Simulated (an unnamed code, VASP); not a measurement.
# ScBBr6 in VASP and in the unnamed code

File INCAR:

```
ALGO = Normal
EDIFF = 1E-6
ENCUT = 520
GGA = PE
ISIF = 2
ISMEAR = 0
LASPH = True
LCHARG = False
LREAL = Auto
LWAVE = False
NBANDS = 70
NELM = 100
PREC = Accurate
SIGMA = 0.1
```

File KPOINTS:

```
k-points
0
Gamma
  4 4 2
```

Contents of POSCAR:

```
ScBBr6
1.0
    6.8589357800      0.0000000000      0.0000000000
    0.0000000000      6.8589357800      0.0000000000
    0.0000000000      0.0000000000      9.7000000000
Sc B Br
2 2 12
Direct
    0.5000000000      0.5000000000      0.5000000000
    0.0000000000      0.0000000000      0.0000000000
    0.5000000000      0.5000000000      0.0000000000
    0.0000000000      0.0000000000      0.5000000000
    0.7349947300      0.7738100600      0.5000000000
    0.2261899400      0.7349947300      0.5000000000
    0.5000000000      0.5000000000      0.7544024000
    0.7261899400      0.7650052700      0.0000000000
    0.2349947300      0.7261899400      0.0000000000
    0.5000000000      0.5000000000      0.2455976000
    0.2650052700      0.2261899400      0.5000000000
    0.7738100600      0.2650052700      0.5000000000
    0.0000000000      0.0000000000      0.7455976000
    0.2738100600      0.2349947300      0.0000000000
    0.7650052700      0.2738100600      0.0000000000
    0.0000000000      0.0000000000      0.2544024000
```

Input for the unnamed code:

```yaml
crystal:
  lattice:
    - [6.85893578, 0.0, 0.0]
    - [0.0, 6.85893578, 0.0]
    - [0.0, 0.0, 9.7]
  atoms:
    - { symbol: Sc, position: [0.5, 0.5, 0.5] }
    - { symbol: Sc, position: [0.0, 0.0, 0.0] }
    - { symbol: B, position: [0.5, 0.5, 0.0] }
    - { symbol: B, position: [0.0, 0.0, 0.5] }
    - { symbol: Br, position: [0.73499473, 0.77381006, 0.5] }
    - { symbol: Br, position: [0.22618994, 0.73499473, 0.5] }
    - { symbol: Br, position: [0.5, 0.5, 0.7544024] }
    - { symbol: Br, position: [0.72618994, 0.76500527, 0.0] }
    - { symbol: Br, position: [0.23499473, 0.72618994, 0.0] }
    - { symbol: Br, position: [0.5, 0.5, 0.2455976] }
    - { symbol: Br, position: [0.26500527, 0.22618994, 0.5] }
    - { symbol: Br, position: [0.77381006, 0.26500527, 0.5] }
    - { symbol: Br, position: [0.0, 0.0, 0.7455976] }
    - { symbol: Br, position: [0.27381006, 0.23499473, 0.0] }
    - { symbol: Br, position: [0.76500527, 0.27381006, 0.0] }
    - { symbol: Br, position: [0.0, 0.0, 0.2544024] }
basis:
  ecutwfc: 420
kpoints:
  mp_grid: { grid: [4, 4, 2] }
hamiltonian:
  xc: pbe
scf:
  occupations: { method: gaussian, width: 0.1 }
  lower_state_search: "off"
output:
  forces: true
  stress: true
  eigenvalues: true
```

Alike in both runs: task single point; functional PBE; k mesh 4 × 4 × 2; occupations gaussian, width 0.1 eV; no spin polarisation.

|  | VASP | unnamed code |
| --- | --- | --- |
| version | VASP 6.6.1 | unnamed code |
| potentials or method | VASP PAW PBE potentials, release 64 (Sc_sv, B, Br) | scalar-relativistic, plane waves, PAW |
| plane-wave cutoff (eV) | 520 | 420 |
| valence electrons in the cell | 112 | 112 |

```csv
,VASP,unnamed code,unnamed code less VASP
gap on the k mesh at the Fermi level (eV),none,none,-
pressure (GPa),4.9,4.8,-0.10
"traceless stress, the component that is largest in VASP (GPa)",0.24,0.23,-0.007
rms of the force components (eV/Å),0.970,0.955,-0.0152
```

Atom by atom the forces differ by 0.015 eV/Å (rms over components). A gap of «none» marks a metal or a gap that the smearing closes.

Cost of the runs:

- unnamed code: 55 s of wall time on 1 thread of an Intel Xeon at 2.5 GHz (Skylake/Cascade Lake), started by `dft run input.yaml --threads 1 --pin off --max-ram 2560MiB --backend cpu --events-out ev --progress --plain --runs-dir out`.

Each run was timed once on a shared host, so it is rough. A run may also have computed things that aren't shown. The unnamed code was a development build.
